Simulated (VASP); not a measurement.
# SiO2 (P1) in VASP: a series of runs

Runs on SiO2. Level: PBE. Tasks: single point.

All numbers are computed with VASP 6.6.1; they aren't measurements. Logs are shortened: lines on timing, memory, paths and dates and some standing lists are left out, and cuts for length are marked.

### 1 The cell of the first run

The typed cell holds 18 atoms: a = 5.197 Å, b = 7.350 Å, c = 9.002 Å, α = 114.09°, β = 106.78°, γ = 90.00°.

### 2 Single point, PBE (dynamics (nvt langevin) at 2600 K, volume x 1.1, from the last frame before)

INCAR

```
PREC     = Accurate       # precision mode
ENCUT    = 520            # plane-wave cutoff, eV
EDIFF    = 1E-6           # SCF threshold, eV
ISMEAR   = -1             # smearing method
SIGMA    = 0.2241         # smearing width, eV
LREAL    = Auto         
LASPH    = True           # aspherical terms in the spheres
NELM     = 100            # most SCF steps
ALGO     = Normal         # electronic algorithm
ISIF     = 2              # what is computed and relaxed
LWAVE    = False          # write WAVECAR
LCHARG   = True           # write CHGCAR
GGA      = PE             # functional
LELF     = True           # ELF
LVHAR    = True         
NBANDS   = 63             # bands
```

KPOINTS

```
Automatic mesh
0
Gamma
  2 2 2
  0.5 0.5 0.5
```

POSCAR

```
SiO2
1.0
    0.0000000000      3.6749172110     -3.6749172110
    7.3498344220      0.0000000000      0.0000000000
   -3.6749172110     -7.3498344220     -3.6749172110
Si O
6 12
Direct
    0.0263799140      0.5168618477      0.0161902967
    0.3477964972      0.8548556751      0.7024443051
    0.6793624246      0.1595290813      0.3296507823
    0.8196961982      0.5866479550      0.6760757292
    0.1865092356      0.9346105784      0.3409244149
    0.5183452825      0.2841404146      0.0274414345
    0.8606458736      0.4971658485      0.8192262557
    0.2089405799      0.9155330964      0.5181517181
    0.5575303830      0.1624247475      0.1447594516
    0.0348938473      0.7059633867      0.1914541089
    0.4112896282      0.0714191146      0.8136492593
    0.7336753035      0.3926989146      0.4895228645
    0.7653548380      0.3464946538     -0.0178359574
    0.0432086831      0.7340958118      0.6629794705
    0.3958149032      0.0618558152      0.3073008003
    0.2498387348      0.3939712335      0.0103203232
    0.5658228147      0.7168066241      0.6585658563
    0.9408373399      0.0473921787      0.3473407953
```

Potentials or basis: VASP PAW PBE potentials, release 64 (Si, O).

Run with:

```console
$ cat potpaw_PBE.64/Si/POTCAR potpaw_PBE.64/O/POTCAR > POTCAR
$ mpirun -np 1 vasp_std > vasp.out
```

OUTCAR:

```text
PREC = Accurate
   ENCUT = 520
   EDIFF = 1E-6
   ISMEAR = -1
   LREAL = Auto
   LASPH = True
   NELM = 100
   ISIF = 2
   GGA = PE

 ion  position               nearest neighbor table
   1  0.026  0.517  0.016-  16 1.47  10 1.61   7 1.68  13 1.72   6 3.08
   2  0.348  0.855  0.702-  11 1.47  17 1.55  14 1.68   8 1.84   4 3.15
   3  0.679  0.160  0.330-  15 1.56  18 1.59   9 1.61  12 1.69   5 3.10   6 3.11   5 3.11
   4  0.820  0.587  0.676-  12 1.63   7 1.63  17 1.64  14 1.65   2 3.15
   5  0.187  0.935  0.341-  18 1.52  15 1.60   8 1.63  10 1.67   3 3.10   3 3.11
   6  0.518  0.284  0.027-  13 1.57  16 1.61   9 1.61  11 1.84   1 3.08   3 3.11
   7  0.861  0.497  0.819-   4 1.63   1 1.68
   8  0.209  0.916  0.518-   5 1.63   2 1.84
   9  0.558  0.162  0.145-   3 1.61   6 1.61
  10  0.035  0.706  0.191-   1 1.61   5 1.67
  11  0.411  0.071  0.814-   2 1.47   6 1.84
  12  0.734  0.393  0.490-   4 1.63   3 1.69
  13  0.765  0.346  0.982-   6 1.57   1 1.72
  14  0.043  0.734  0.663-   4 1.65   2 1.68
  15  0.396  0.062  0.307-   3 1.56   5 1.60
  16  0.250  0.394  0.010-   1 1.47   6 1.61
  17  0.566  0.717  0.659-   2 1.55   4 1.64
  18  0.941  0.047  0.347-   5 1.52   3 1.59

  LATTYP: Found a body centered orthorhombic cell.
 ALAT       =     5.1971177604
 B/A-ratio  =     1.4142135624
 C/A-ratio  =     3.0000000000

  Lattice vectors:

 A1 = (   3.6749172110,   7.3498344220,   3.6749172110)
 A2 = (  -3.6749172110,   3.6749172110,   7.3498344220)
 A3 = (   3.6749172110,  -7.3498344220,  -3.6749172110)

Analysis of symmetry for initial positions (statically):
=====================================================================
 Subroutine PRICEL returns:
 Original cell was already a primitive cell.

 Routine SETGRP: Setting up the symmetry group for a
 body centered orthorhombic supercell.

 Subroutine GETGRP returns: Found  1 space group operations
 (whereof  1 operations were pure point group operations)
 out of a pool of  8 trial point group operations.

The static configuration has the point symmetry C_1 .

Analysis of symmetry for dynamics (positions and initial velocities):
=====================================================================
 Subroutine PRICEL returns:
 Original cell was already a primitive cell.

 Routine SETGRP: Setting up the symmetry group for a
 body centered orthorhombic supercell.

 Subroutine GETGRP returns: Found  1 space group operations
 (whereof  1 operations were pure point group operations)
 out of a pool of  8 trial point group operations.

The dynamic configuration has the point symmetry C_1 .

 Subroutine INISYM returns: Found  1 space group operations
 (whereof  1 operations are pure point group operations),
 and found     1 'primitive' translations

----------------------------------------------------------------------------------------

                                     Primitive cell

  volume of cell :     297.7789

  direct lattice vectors                    reciprocal lattice vectors
     0.000000000  3.674917211 -3.674917211     0.000000000  0.090704991 -0.181409982
     7.349834422  0.000000000  0.000000000     0.136057487 -0.045352496 -0.045352496
    -3.674917211 -7.349834422 -3.674917211     0.000000000 -0.090704991 -0.090704991

  length of vectors
     5.197117760  7.349834422  9.001672014     0.202822526  0.150417211  0.128276229

  position of ions in fractional coordinates (direct lattice)
     0.026379914  0.516861848  0.016190297
     0.347796497  0.854855675  0.702444305
     0.679362425  0.159529081  0.329650782
     0.819696198  0.586647955  0.676075729
     0.186509236  0.934610578  0.340924415
     0.518345283  0.284140415  0.027441434
[... 10 lines left out ...]
     0.565822815  0.716806624  0.658565856
     0.940837340  0.047392179  0.347340795

  ion indices of the primitive-cell ions
   primitive index   ion index
                 1           1
                 2           2
                 3           3
                 4           4
                 5           5
                 6           6
[... 10 lines left out ...]
                17          17
                18          18

----------------------------------------------------------------------------------------

 KPOINTS: Automatic mesh

Automatic generation of k-mesh.
 Grid dimensions read from file:
 generate k-points for:    2    2    2

 Generating k-lattice:

  Cartesian coordinates                     Fractional coordinates (reciprocal lattice)
     0.000000000  0.045352496 -0.090704991     0.500000000  0.000000000  0.000000000
     0.068028743 -0.022676248 -0.022676248     0.000000000  0.500000000 -0.000000000
     0.000000000 -0.045352496 -0.045352496     0.000000000  0.000000000  0.500000000

  Length of vectors
     0.101411263  0.075208606  0.064138114

  Shift w.r.t. Gamma in fractional coordinates (k-lattice)
     0.500000000  0.500000000  0.500000000

 Subroutine IBZKPT returns following result:
 ===========================================

 Found      8 irreducible k-points:

 Following reciprocal coordinates:
            Coordinates               Weight
  0.250000  0.250000  0.250000      2.000000
  0.250000 -0.250000  0.500000      2.000000
 -0.250000  0.250000  0.250000      2.000000
 -0.250000 -0.250000 -0.000000      2.000000
  0.250000  0.250000  0.500000      2.000000
  0.250000 -0.250000  0.250000      2.000000
 -0.250000 -0.250000  0.250000      2.000000
 -0.250000  0.250000  0.000000      2.000000
   k-points           NKPTS =      8   k-points in BZ     NKDIM =      8   number of bands    NBANDS=     63
   number of dos      NEDOS =    301   number of ions     NIONS =     18
   total plane-waves  NPLWV = 156800
   dimension x,y,z NGX =    40 NGY =   56 NGZ =   70
   dimension x,y,z NGXF=    80 NGYF=  112 NGZF=  140
   ions per type =               6  12
   NGX,Y,Z   is equivalent  to a cutoff of  12.80, 12.67, 12.93 a.u.
   NGXF,Y,Z  is equivalent  to a cutoff of  25.59, 25.33, 25.86 a.u.
 SYSTEM =  unknown system
   PREC   = accura    normal or accurate (medium, high low for compatibility)
   ISTART =      0    job   : 0-new  1-cont  2-samecut
   ICHARG =      2    charge: 1-file 2-atom 10-const
   ISPIN  =      1    spin polarized calculation?
   LNONCOLLINEAR =      F non collinear calculations
   LSORBIT =      F    spin-orbit coupling
   LASPH  =      T    aspherical Exc in radial PAW
   ENCUT  =  520.0 eV  38.22 Ry    6.18 a.u.   9.66 13.67 16.74*2*pi/ulx,y,z
   NELM   =    100;   NELMIN=  2; NELMDL= -5     # of ELM steps
   EDIFF  = 0.1E-05   stopping-criterion for ELM
   LREAL  =      T    real-space projection
   EDIFFG = 0.1E-04   stopping-criterion for IOM
   NSW    =      0    number of steps for IOM
   IBRION =     -1    ionic relax: 0-MD 1-quasi-New 2-CG
   NFREE  =      0    steps in history (QN), initial steepest desc. (CG)
   ISIF   =      2    stress and relaxation
   ISYM   =      2    0-nonsym 1-usesym 2-fastsym
   POTIM  = 0.5000    time-step for ionic-motion
   TEBEG  =    0.0;   TEEND  =   0.0 temperature during run
   PSTRESS=    0.0 pullay stress
   NELECT =      96.0000    total number of electrons
   NUPDOWN=      -1.0000    fix difference up-down
   EMIN   =  10.00;   EMAX   =-10.00  energy-range for DOS
   EFERMI =   0.00;   METHOD = LEGACY
   ISMEAR =    -1;   SIGMA  =   0.22  broadening in eV -4-tet -1-fermi 0-gaus
   EFERMI_NEDOS =   21; number of points for ismear=-14 and -15
   IALGO  =     38    algorithm
   IMIX   =      4    mixing-type and parameters
     AMIX     =   0.40;   BMIX     =  1.00
     AMIX_MAG =   1.60;   BMIX_MAG =  1.00
  volume/ion in A,a.u.               =      16.54       111.64
  Fermi-wavevector in a.u.,A,eV,Ry     =   1.122537  2.121287 17.144551  1.260089
  Thomas-Fermi vector in A             =   2.259197
   LORBIT       =      0    0 simple, 1 ext, 2 COOP (PROOUT), +10 PAW based schemes
   GGA     = PE    functional components
   LHFCALC =     F    Hartree Fock is set to
   AEXX    =    0.0000 exact exchange contribution
   IVDW    =     0    specifies the selected vdW correction
   LEPSILON=     F    determine dielectric tensor
   LRPA    =     F    only Hartree local field effects (RPA)
 non-spin polarized calculation
  energy-cutoff  :      520.00
  volume of cell :      297.78
 maximum number of plane-waves:      8028
 NGX is ok and might be reduce to    40
   NGX = 19   NGY = 27   NGZ = 33

 number of electron      96.0000006 magnetization

 Free energy of the ion-electron system (eV)
  ---------------------------------------------------
  ext. energy  EPLUGINS =         0.00000000
  ---------------------------------------------------
  free energy    TOTEN  =      -136.14153864 eV

  energy without entropy =     -136.14034994  energy(sigma->0) =     -136.14094429

 E-fermi :   2.5767     XC(G=0):  -7.6490

 val. band max:        0.5372280514   @ k =  -0.2500   0.2500   0.0000
 cond. band min:       4.4521084342   @ k =  -0.2500   0.2500   0.0000
 fundamental gap:      3.9148803828
 Fermi energy:         2.5766556365

 k-point     1 :       0.2500    0.2500    0.2500
  band No.  band energies     occupation
      1     -20.6227      2.00000
      2     -20.0584      2.00000
      3     -19.4266      2.00000
      4     -19.3092      2.00000
      5     -18.8515      2.00000
      6     -18.6008      2.00000
[... 52 lines left out ...]
     59       8.7776      0.00000
     60       8.9065      0.00000

 k-point     2 :       0.2500   -0.2500    0.5000
  band No.  band energies     occupation
      1     -20.6173      2.00000
      2     -20.0811      2.00000
      3     -19.4298      2.00000
      4     -19.2391      2.00000
      5     -18.9045      2.00000
      6     -18.5804      2.00000
[... 367 lines left out ...]
     59       8.7513      0.00000
     60       8.8533      0.00000

 k-point     8 :      -0.2500    0.2500    0.0000
  band No.  band energies     occupation
      1     -20.6211      2.00000
      2     -20.0836      2.00000
      3     -19.3727      2.00000
      4     -19.2703      2.00000
      5     -18.8976      2.00000
      6     -18.6426      2.00000
[... 52 lines left out ...]
     59       8.5215      0.00000
     60       8.9761      0.00000
 [bands above 60 left out]

------------------------ aborting loop because EDIFF is reached ----------------------------------------

  FORCE on cell =-STRESS in cart. coord.  units (eV):
  Direction    XX          YY          ZZ          XY          YZ          ZX
  --------------------------------------------------------------------------------------
  -------------------------------------------------------------------------------------
  Total       12.2937398     11.0242483      8.7873468     -7.1771835     -9.1312381      3.5163107
  in kB       66.1455556     59.3151510     47.2796683    -38.6163036    -49.1299498     18.9192493
  external PRESSURE =      57.5801250 kB  Pullay stress =       0.0000000 kB

 VOLUME and BASIS-vectors are now :
 -----------------------------------------------------------------------------
  energy-cutoff  :      520.00
  volume of cell :      297.78
      direct lattice vectors                 reciprocal lattice vectors
     0.000000000  3.674917211 -3.674917211     0.000000000  0.090704991 -0.181409982
     7.349834422  0.000000000  0.000000000     0.136057487 -0.045352496 -0.045352496
    -3.674917211 -7.349834422 -3.674917211     0.000000000 -0.090704991 -0.090704991

 POSITION                                       TOTAL-FORCE (eV/Angst)
 -----------------------------------------------------------------------------------
      3.73935     -0.02205     -0.15644         1.582297     -4.760015      7.046380
      3.70162     -3.88473     -3.85955        -0.485435      2.727146      8.133110
     -0.03893      0.07372     -3.70804         2.434172     -0.730705     -2.519834
      1.82724     -1.95673     -5.49684         0.825600      1.701729      0.888285
      5.61636     -1.82033     -1.93827        -3.840564     -1.550735     -2.136776
      1.98754      1.70319     -2.00572        -3.159076      3.748015      2.843670
[... 10 lines left out ...]
      2.84823     -2.76100     -4.49953        -2.119414      0.304216     -1.409638
     -0.92812      0.90460     -4.73395         4.085735     -2.673599      4.103073
 -----------------------------------------------------------------------------------
    total drift:                               -0.015432     -0.005222     -0.004155

  FREE ENERGIE OF THE ION-ELECTRON SYSTEM (eV)
  ---------------------------------------------------
  free  energy   TOTEN  =      -136.1415386446 eV

  energy  without entropy=     -136.1403499352  energy(sigma->0) =     -136.14094429
```

It took 5.2 min on 1 thread of Intel Xeon Platinum 8259CL at 2.50GHz (Skylake/Cascade Lake), shared host; peak memory 0.41 GiB.

Results:

| Property | Result |
| --- | --- |
| Free energy | -136.1415 eV |
| Pressure | 5.8 GPa |
| Largest force | 9.036 eV/Å |
| Band gap on the k mesh | 3.91 eV, direct |

Forces on the atoms (eV/Å):
```
Si   1.582 -4.760  7.046
Si  -0.485  2.727  8.133
Si   2.434 -0.731 -2.520
Si   0.826  1.702  0.888
Si  -3.841 -1.551 -2.137
Si  -3.159  3.748  2.844
O    2.128  0.451 -1.497
O   -1.612  1.687 -1.749
O    2.371  1.560 -0.113
O    0.584  2.069 -0.333
O    4.551 -5.832 -5.190
O   -1.468  1.201  0.612
O    1.361 -1.125 -2.401
O   -1.197 -0.649 -2.150
O   -3.100 -1.868  0.959
O   -2.941  3.740 -5.087
O   -2.119  0.304 -1.410
O    4.086 -2.674  4.103
```

Stress tensor (GPa, compression positive):
```
 6.61 -3.86  1.89
-3.86  5.93 -4.91
 1.89 -4.91  4.73
```

Caveat: the k points lie up to 0.64 Å⁻¹ apart; forces of over 1 eV/Å act on the atoms, so gaps and moduli don't describe the material at rest. A k mesh can miss the band edges.

### 3 Single point, PBE (dynamics (nvt langevin) at 2600 K, volume x 1.1, from the last frame before)

INCAR

```
PREC = Accurate
ENCUT = 520
EDIFF = 1E-6
ISMEAR = -1
SIGMA = 0.2241
LREAL = Auto
LASPH = True
NELM = 80
ALGO = Normal
ISIF = 2
LWAVE = False
LCHARG = True
GGA = PE
LELF = True
LVHAR = True
NBANDS = 63
```

KPOINTS is that of step 2.

POSCAR

```
SiO2
1.0
    0.0000000000      3.6749172110     -3.6749172110
    7.3498344220      0.0000000000      0.0000000000
   -3.6749172110     -7.3498344220     -3.6749172110
Si O
6 12
Direct
   -0.0061018155      0.5211240753      0.0038157776
    0.2907257330      0.8614575018      0.6819329133
    0.6653697284      0.1955629543      0.3305479453
    0.7992279820      0.5959666683      0.6623214058
    0.1667745507      0.9231213853      0.3488397860
    0.5388100519      0.2708845604      0.0133686458
    0.8991171257      0.5260895386      0.8177830486
    0.2682621884      0.9090522702      0.5081767995
    0.6320028997      0.2300859543      0.1773505712
    0.1306248021      0.6761975007      0.2344740350
    0.4337609734      0.0549244119      0.8399150664
    0.7398338096      0.4074656418      0.4886156332
    0.8406299124      0.3904925610      0.0467410983
    0.0517179905      0.7295083615      0.6710661833
    0.3707031356      0.0408551607      0.2877519699
    0.3253813890      0.4295800629      0.0219529662
    0.5706309048      0.7354435973      0.6551401102
    0.8719898026     -0.0208982032      0.3054021634
```

Potentials or basis: VASP PAW PBE potentials, release 64 (Si, O).

Run with:

```console
$ cat potpaw_PBE.64/Si/POTCAR potpaw_PBE.64/O/POTCAR > POTCAR
$ mpirun -np 1 vasp_std > vasp.out
```

Wall time 5.6 min (1 thread of Intel Xeon Platinum 8259CL at 2.50GHz (Skylake/Cascade Lake), shared host); peak memory 0.41 GiB.

The run converged. Its results:

```
Free energy            : -134.9634 eV
Pressure               : 6.7 GPa
Largest force          : 13.311 eV/Å
Band gap on the k mesh : 4.01 eV, indirect (least direct gap 4.02 eV)
```

Forces on the atoms (eV/Å):
```
Si   2.091  2.622 -8.153
Si   0.234  7.361 -0.539
Si  -9.733 -2.855 -0.286
Si   1.199 -1.399 -0.723
Si   3.450  8.194  5.523
Si   2.255  0.907  0.677
O    0.159 -1.036 -0.208
O   -4.706 -9.019 -8.585
O    2.302  3.588  2.458
O    1.998  3.163  2.829
O    2.323 -2.660 -2.618
O   -1.633  0.680  0.395
O   -5.767 -2.764  5.509
O   -0.373 -0.450 -0.211
O    1.195 -0.726 -1.709
O    0.509  0.093  2.062
O   -0.181 -2.543  1.292
O    4.679 -3.157  2.287
```

Stress tensor (GPa, compression positive):
```
 5.80  5.33 -0.43
 5.33  7.23  6.40
-0.43  6.40  7.05
```

Levels at points of the mesh, in eV from the valence-band top:
```
           k point  band 45  band 46  band 47  band 48  band 49  band 50  band 51  band 52
(0.25, 0.25, 0.25)    -1.18    -1.01    -0.62    -0.03     4.35     5.09     5.66     6.61
```

Caveat: the k points lie up to 0.64 Å⁻¹ apart; forces of over 1 eV/Å act on the atoms, so gaps and moduli don't describe the material at rest. A k mesh can miss the band edges.

(Continued in part 2 of 2.)
